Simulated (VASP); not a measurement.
# Si62P (a cell with a defect) in VASP: further runs

Si62P (a cell with a defect) is run at these levels: PBE+D3(BJ); tasks: single point.

All numbers are computed with VASP 6.6.1; they aren't measurements. Logs are shortened: lines on timing, memory, paths and dates and some standing lists are left out, and cuts for length are marked.

**1. The cell of the first run**

The cell holds a defect, 63 atoms: a = 10.860 Å, b = 10.860 Å, c = 10.860 Å, α = 90.00°, β = 90.00°, γ = 90.00°.

**2. Single point, PBE+D3(BJ)**

File INCAR:

```
PREC     = Accurate       # precision mode
ENCUT    = 520            # plane-wave cutoff, eV
EDIFF    = 1E-6           # SCF threshold, eV
ISMEAR   = -1             # smearing method
SIGMA    = 0.05           # smearing width, eV
LREAL    = Auto         
LASPH    = T              # aspherical terms in the spheres
NELM     = 80             # most SCF steps
ALGO     = Normal         # electronic algorithm
ISIF     = 2              # what is computed and relaxed
LWAVE    = F              # write WAVECAR
LCHARG   = F              # write CHGCAR
GGA      = PE             # functional
IVDW     = 12             # dispersion correction
NELECT   = 254.0        
NBANDS   = 164            # bands
```

File KPOINTS:

```
regular mesh
0
Gamma
  1 1 1
```

File POSCAR:

```
Si62P
1.0
   10.8600000000      0.0000000000      0.0000000000
    0.0000000000     10.8600000000      0.0000000000
    0.0000000000      0.0000000000     10.8600000000
Si P
62 1
Direct
    0.5009779926     -0.0014876611      0.0038505525
    0.6282233886      0.1226866483      0.1278184162
    0.7530553407      0.2498195212      0.0044260589
    0.8798619705      0.3761553407      0.1282430939
    0.7526616022     -0.0019319521      0.2528659300
    0.8806810313      0.1226418048      0.3765807551
   -0.0015965930      0.0011202578     -0.0037108656
    0.1234891344      0.1279617864      0.1196973297
    0.2545011971      0.2520286372     -0.0030178637
    0.3746730203      0.3761004604      0.1268308471
    0.4991426335      0.4962097606     -0.0026821363
    0.6231266114      0.6273601289      0.1198495396
    0.7496147330      0.7525513812     -0.0038126151
    0.8758945672      0.8748744936      0.1239094843
    0.2458187845      0.0008542357      0.2453686004
    0.3752944751      0.1227339779      0.3699836096
    0.5014968692      0.2492070902      0.2482500921
    0.6274580110      0.3756533149      0.3702424494
    0.7498880295      0.5049128913      0.2458171271
    0.8762592081      0.6249116943      0.3753014733
    0.4998533149     -0.0008239411      0.4953121547
    0.6077261510      0.1426858195      0.6172523941
    0.7510476980      0.2509760589      0.4954259669
    0.8745183241      0.3737471455      0.6246105893
    0.7360011971      0.0148910681      0.7440017495
    0.8723500000      0.1267191529      0.8718430939
    0.0032193370      0.4986855433     -0.0019895028
    0.1257083794      0.6250471455      0.1247194291
    0.2523605893      0.7474207182     -0.0018751381
    0.3749303867      0.8713622468      0.1277078269
    0.0053066298      0.2512592081      0.2537031308
    0.1309194291      0.3748058011      0.3813151934
    0.2495183241      0.5012119705      0.2521302947
    0.3757997238      0.6203453039      0.3808712707
    0.4997145488      0.7458522099      0.2533581952
    0.6284960405      0.8697348987      0.3766934622
    0.0034218232     -0.0004256906      0.5039058011
    0.1313678637      0.1274908840      0.6266539595
    0.2612617864      0.2510688766      0.5024000000
    0.4988721915      0.4896558932      0.5024417127
    0.6228413444      0.6190418048      0.6268756906
    0.7511773481      0.7468204420      0.5042833333
    0.8691904236      0.8814845304      0.6292221915
    0.2595755064      0.0066000000      0.7523314917
    0.3903275322      0.1320747698      0.8781049724
    0.6191903315      0.3601814917      0.8788316759
    0.7439806630      0.4909641805      0.7525283610
    0.8732484346      0.6218115101      0.8753780847
    0.0003131676      0.7502576427      0.2494283610
    0.1255500921      0.8747001842      0.3749065378
    0.0005562615      0.5000777164      0.5011361878
    0.1234197053      0.6274465009      0.6256417127
    0.2503625230      0.7504174033      0.5007807551
    0.3768257827      0.8760086556      0.6245104052
    0.0015147330      0.2503279006      0.7492415285
    0.1300258748      0.3759035912      0.8697008287
    0.2565033149      0.4944661142      0.7381263352
    0.3752184162      0.6205946593      0.8699500921
    0.5003979742      0.7493088398      0.7493581952
    0.6240320442      0.8786771639      0.8717483425
   -0.0030422652      0.7539021179      0.7517246777
    0.1291088398      0.8773447514      0.8755720074
    0.3970798343      0.3533144567      0.6309981584
```

Potentials or basis: VASP PAW PBE potentials, release 64 (Si, P).

Run with:

```sh
> cat potpaw_PBE.64/Si/POTCAR potpaw_PBE.64/P/POTCAR > POTCAR
> mpirun -np 1 vasp_gam > vasp.out
```

OUTCAR:

```text
PREC = Accurate
   ENCUT = 520
   EDIFF = 1E-6
   ISMEAR = -1
   LREAL = Auto
   LASPH = T
   NELM = 80
   ISIF = 2
   GGA = PE
   IVDW = 12
   NELECT = 254.0
 IVDW          = 12

 ion  position               nearest neighbor table
   1  0.501  0.999  0.004-  45 2.33  60 2.35   2 2.35  30 2.36
   2  0.628  0.123  0.128-  17 2.34   5 2.35   3 2.35   1 2.35
   3  0.753  0.250  0.004-  46 2.33  26 2.35   2 2.35   4 2.36
   4  0.880  0.376  0.128-  31 2.36  27 2.36  19 2.36   3 2.36
   5  0.753  0.998  0.253-   2 2.35  14 2.35   6 2.36  36 2.36
   6  0.881  0.123  0.377-  37 2.34  31 2.36   5 2.36  23 2.36
[... 13 lines left out ...]
  20  0.876  0.625  0.375-  51 2.35  49 2.35  19 2.36  42 2.36
  21  0.500  0.999  0.495-  16 2.34  54 2.35  22 2.36  36 2.36
  22  0.608  0.143  0.617-  21 2.36  23 2.36  25 2.40
  23  0.751  0.251  0.495-  18 2.34  24 2.35  22 2.36   6 2.36
  24  0.875  0.374  0.625-  55 2.35  23 2.35  51 2.36  47 2.36
  25  0.736  0.015  0.744-  60 2.36  26 2.37  43 2.40  22 2.40
  26  0.872  0.127  0.872-   3 2.35  55 2.35   7 2.36  25 2.37
  27  0.003  0.499  0.998-  28 2.36  48 2.36   4 2.36  56 2.37
  28  0.126  0.625  0.125-  33 2.35  49 2.35  27 2.36  29 2.36
[... 14 lines left out ...]
  43  0.869  0.881  0.629-  61 2.37  37 2.37  42 2.37  25 2.40
  44  0.260  0.007  0.752-  38 2.35  54 2.36  45 2.40  62 2.40
  45  0.390  0.132  0.878-   1 2.33   9 2.35  44 2.40
  46  0.619  0.360  0.879-   3 2.33  11 2.35  47 2.39
  47  0.744  0.491  0.753-  41 2.35  24 2.36  46 2.39  48 2.40
  48  0.873  0.622  0.875-  13 2.35  27 2.36  61 2.38  47 2.40
  49  0.000  0.750  0.249-  14 2.35  50 2.35  20 2.35  28 2.35
  50  0.126  0.875  0.375-  53 2.35  49 2.35  37 2.36  15 2.36
  51  0.001  0.500  0.501-  52 2.35  20 2.35  32 2.36  24 2.36
  52  0.123  0.627  0.626-  51 2.35  53 2.35  61 2.38  57 2.38
[... 8 lines left out ...]
  61  0.997  0.754  0.752-  43 2.37  52 2.38  62 2.38  48 2.38
  62  0.129  0.877  0.876-   7 2.35  29 2.36  61 2.38  44 2.40
  63  0.397  0.353  0.631-  39 2.31  40 2.32  57 2.46

  LATTYP: Found a simple cubic cell.
 ALAT       =    10.8600000000

  Lattice vectors:

 A1 = (  10.8600000000,   0.0000000000,   0.0000000000)
 A2 = (   0.0000000000,  10.8600000000,   0.0000000000)
 A3 = (   0.0000000000,   0.0000000000,  10.8600000000)

Analysis of symmetry for initial positions (statically):
=====================================================================
 Subroutine PRICEL returns:
 Original cell was already a primitive cell.

 Routine SETGRP: Setting up the symmetry group for a
 simple cubic supercell.

 Subroutine GETGRP returns: Found  1 space group operations
 (whereof  1 operations were pure point group operations)
 out of a pool of 48 trial point group operations.

The static configuration has the point symmetry C_1 .

Analysis of symmetry for dynamics (positions and initial velocities):
=====================================================================
 Subroutine PRICEL returns:
 Original cell was already a primitive cell.

 Routine SETGRP: Setting up the symmetry group for a
 simple cubic supercell.

 Subroutine GETGRP returns: Found  1 space group operations
 (whereof  1 operations were pure point group operations)
 out of a pool of 48 trial point group operations.

The dynamic configuration has the point symmetry C_1 .

 Subroutine INISYM returns: Found  1 space group operations
 (whereof  1 operations are pure point group operations),
 and found     1 'primitive' translations

----------------------------------------------------------------------------------------

                                     Primitive cell

  volume of cell :    1280.8241

  direct lattice vectors                    reciprocal lattice vectors
    10.860000000  0.000000000  0.000000000     0.092081031  0.000000000  0.000000000
     0.000000000 10.860000000  0.000000000     0.000000000  0.092081031  0.000000000
     0.000000000  0.000000000 10.860000000     0.000000000  0.000000000  0.092081031

  length of vectors
[... 47 lines left out ...]
   PSTRESS=    0.0 pullay stress
   NELECT =     254.0000    total number of electrons
   NUPDOWN=      -1.0000    fix difference up-down
   EMIN   =  10.00;   EMAX   =-10.00  energy-range for DOS
   EFERMI =   0.00;   METHOD = LEGACY
   ISMEAR =    -1;   SIGMA  =   0.05  broadening in eV -4-tet -1-fermi 0-gaus
   EFERMI_NEDOS =   21; number of points for ismear=-14 and -15
   IALGO  =     38    algorithm
   IMIX   =      4    mixing-type and parameters
     AMIX     =   0.40;   BMIX     =  1.00
     AMIX_MAG =   1.60;   BMIX_MAG =  1.00
  volume/ion in A,a.u.               =      20.33       137.20
  Fermi-wavevector in a.u.,A,eV,Ry     =   0.954677  1.804077 12.400449  0.911407
  Thomas-Fermi vector in A             =   2.083445
   LORBIT       =      0    0 simple, 1 ext, 2 COOP (PROOUT), +10 PAW based schemes
   GGA     = PE    functional components
   LHFCALC =     F    Hartree Fock is set to
   AEXX    =    0.0000 exact exchange contribution
   IVDW    =    12    specifies the selected vdW correction
   LEPSILON=     F    determine dielectric tensor
   LRPA    =     F    only Hartree local field effects (RPA)
 non-spin polarized calculation
  energy-cutoff  :      520.00
  volume of cell :     1280.82
 maximum number of plane-waves:     17229
 NGX is ok and might be reduce to    84

 number of electron     253.9999996 magnetization

 Free energy of the ion-electron system (eV)
  ---------------------------------------------------
  ext. energy  EPLUGINS =         0.00000000
  ---------------------------------------------------
  free energy    TOTEN  =      -326.37675632 eV

  energy without entropy =     -326.20028719  energy(sigma->0) =     -326.28852175

 E-fermi :   6.2381     XC(G=0):  -9.3597

 val. band max:        6.2120252169   @ k =   0.0000   0.0000   0.0000
 cond. band min:       6.2953675508   @ k =   0.0000   0.0000   0.0000
 fundamental gap:      0.0833423339
 Fermi energy:         6.2380581287

 k-point     1 :       0.0000    0.0000    0.0000
  band No.  band energies     occupation
      1      -6.2990      2.00000
      2      -5.6763      2.00000
      3      -5.1626      2.00000
      4      -5.1476      2.00000
      5      -5.1295      2.00000
      6      -5.1282      2.00000
[... 131 lines left out ...]
    138       6.8913      0.00000
    139       6.9484      0.00000
 [bands above 139 left out]

------------------------ aborting loop because EDIFF is reached ----------------------------------------

 Edisp (eV)  -19.86914

 E6    (eV) :   -11.6448

 E8    (eV) :    -8.2243

  FORCE on cell =-STRESS in cart. coord.  units (eV):
  Direction    XX          YY          ZZ          XY          YZ          ZX
  --------------------------------------------------------------------------------------
  -------------------------------------------------------------------------------------
  Total      -0.66622    -0.69816     6.50607    -4.21236    -2.84442     3.01989
  in kB      -0.83337    -0.87333     8.13842    -5.26923    -3.55808     3.77756
  external pressure =        2.14 kB  Pullay stress =        0.00 kB

 VOLUME and BASIS-vectors are now :
 -----------------------------------------------------------------------------
  energy-cutoff  :      520.00
  volume of cell :     1280.82
      direct lattice vectors                 reciprocal lattice vectors
    10.860000000  0.000000000  0.000000000     0.092081031  0.000000000  0.000000000
     0.000000000 10.860000000  0.000000000     0.000000000  0.092081031  0.000000000
     0.000000000  0.000000000 10.860000000     0.000000000  0.000000000  0.092081031

 POSITION                                       TOTAL-FORCE (eV/Angst)
 -----------------------------------------------------------------------------------
      5.44062     10.84384      0.04182         0.019200     -0.000413     -0.000768
      6.82251      1.33238      1.38811         0.005053     -0.007288      0.013415
      8.17818      2.71304      0.04807        -0.012083     -0.019056     -0.008604
      9.55530      4.08505      1.39272        -0.018475     -0.022382     -0.021671
      8.17390     10.83902      2.74612         0.002262      0.000607      0.020447
      9.56420      1.33189      4.08967         0.000590      0.017529     -0.006386
[... 55 lines left out ...]
      1.40212      9.52796      9.50871        -0.000353     -0.004246     -0.017861
      4.31229      3.83699      6.85264        -0.486238      0.512686      0.097135
 -----------------------------------------------------------------------------------
    total drift:                                0.011235     -0.004970     -0.015276

  FREE ENERGIE OF THE ION-ELECTRON SYSTEM (eV)
  ---------------------------------------------------
  free  energy   TOTEN  =      -346.2458916055 eV

  energy  without entropy=     -346.0694224768  energy(sigma->0) =     -346.15765704
```

Wall time 9.1 min (1 thread of Intel Xeon Platinum 8259CL at 2.50GHz (Skylake/Cascade Lake), shared host); peak memory 1 GiB.

Results:

```
Free energy                : -346.2459 eV
Largest force              : 0.713 eV/Å
Dispersion energy per atom : -0.315 eV
```

Forces in eV/Å, atoms in the order of the input:
```
Si   0.019  0.000 -0.001
Si   0.005 -0.007  0.013
Si  -0.012 -0.019 -0.009
Si  -0.018 -0.022 -0.022
Si   0.002  0.001  0.020
Si   0.001  0.018 -0.006
Si   0.014 -0.009  0.007
Si   0.030 -0.020 -0.001
Si   0.029 -0.016  0.007
Si  -0.004  0.002  0.007
Si   0.014 -0.029  0.003
Si   0.015 -0.030 -0.003
Si   0.011 -0.014  0.006
Si   0.003 -0.003  0.008
Si   0.030  0.015  0.036
Si   0.019  0.047  0.047
Si  -0.001  0.002 -0.003
Si  -0.040 -0.024  0.041
Si  -0.013 -0.026  0.031
Si   0.001  0.003 -0.010
Si   0.027  0.032  0.047
Si   0.165 -0.163  0.163
Si  -0.025 -0.023  0.046
Si  -0.008 -0.007  0.003
Si   0.104 -0.105  0.013
Si   0.025 -0.016  0.017
Si   0.003  0.003 -0.018
Si  -0.002 -0.001 -0.011
Si  -0.005 -0.001 -0.019
Si   0.016  0.012 -0.013
Si  -0.022 -0.018 -0.052
Si  -0.073  0.000 -0.082
Si  -0.010  0.012 -0.005
Si  -0.002  0.067 -0.072
Si   0.015  0.014 -0.045
Si  -0.024  0.001 -0.007
Si   0.006  0.008 -0.010
Si  -0.002 -0.005  0.000
Si  -0.111  0.073 -0.022
Si  -0.060  0.106 -0.021
Si   0.011  0.005 -0.001
Si  -0.008  0.000 -0.015
Si   0.066 -0.066 -0.002
Si   0.006  0.003  0.003
Si   0.048  0.007 -0.019
Si  -0.011 -0.043 -0.026
Si  -0.002 -0.004 -0.001
Si   0.002 -0.003 -0.014
Si   0.005  0.000 -0.011
Si  -0.002  0.000 -0.004
Si  -0.019 -0.012 -0.020
Si   0.053 -0.057 -0.051
Si   0.016  0.017 -0.014
Si   0.006  0.010  0.005
Si  -0.012 -0.014 -0.006
Si   0.005 -0.056  0.003
Si   0.065 -0.071  0.010
Si   0.049 -0.007 -0.004
Si   0.014  0.010 -0.010
Si   0.016 -0.028  0.017
Si   0.053 -0.053 -0.006
Si   0.000 -0.004 -0.018
P   -0.486  0.513  0.097
```

Caveat: the k points lie up to 0.58 Å⁻¹ apart; the cell carries a net charge on a neutralising background, which shifts energy and pressure; the cell is charged against a uniform background, so pressure and absolute levels hang on convention.

[end of part 1 of 2]
